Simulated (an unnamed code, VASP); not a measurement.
# Two plane-wave programs on CdSiN2

```
Cd Si N
1.0
     3.11732    0.00000    0.00000
    -1.55866    2.69968    0.00000
     0.00000    0.00000    5.74459
Cd Si N
1 1 2
Direct
  0.33333 0.66667 0.01073
  0.66667 0.33333 0.52360
  0.33333 0.66667 0.40993
  0.66667 0.33333 0.80574
```

Alike in both runs: task single point; functional r2SCAN; k mesh 12 × 12 × 4; occupations fermi-dirac, width 0.02 eV; no spin polarisation.

|  | VASP | unnamed code |
| --- | --- | --- |
| version | VASP 6.6.1 | unnamed code |
| potentials or method | VASP PAW PBE potentials, release 64 (Cd, Si, N) | plane waves, PAW |
| plane-wave cutoff (eV) | 660 | 500 |
| valence electrons in the cell | 26 | 34 |

The unnamed code gave:

* pressure (GPa): 0.0
* traceless stress, the component that is largest in VASP (GPa): -0.02
* rms of the force components (eV/Å): 0.002

Estimate VASP's values.

pressure (GPa): 1.3; traceless stress, the component that is largest in VASP (GPa): -0.09; rms of the force components (eV/Å): 0.067.

VASP's potentials were made for PBE, not for r2SCAN. Atom by atom the forces differ by 0.067 eV/Å (rms over components). VASP's potentials hold 26 valence electrons a cell and the unnamed code's 34, so a difference there can come from the potentials and not from the codes.

Cost of the runs:

|  | VASP | unnamed code |
| --- | --- | --- |
| wall time | not given | 20 s |
| run on | 1 core | 4 threads |
| processor | Intel Xeon 8259CL | Intel Xeon at 2.5 GHz (Skylake/Cascade Lake) |
| launch command | `mpirun -np 1 vasp_std > vasp.out` | `dft run input.yaml --threads 4 --pin off --max-ram 4608MiB --backend cpu --events-out ev --progress --plain --runs-dir out` |

Each time is that of a single run on a host shared with other jobs, which can slow it. A time includes anything else that the run computed. The unnamed code was a development build.
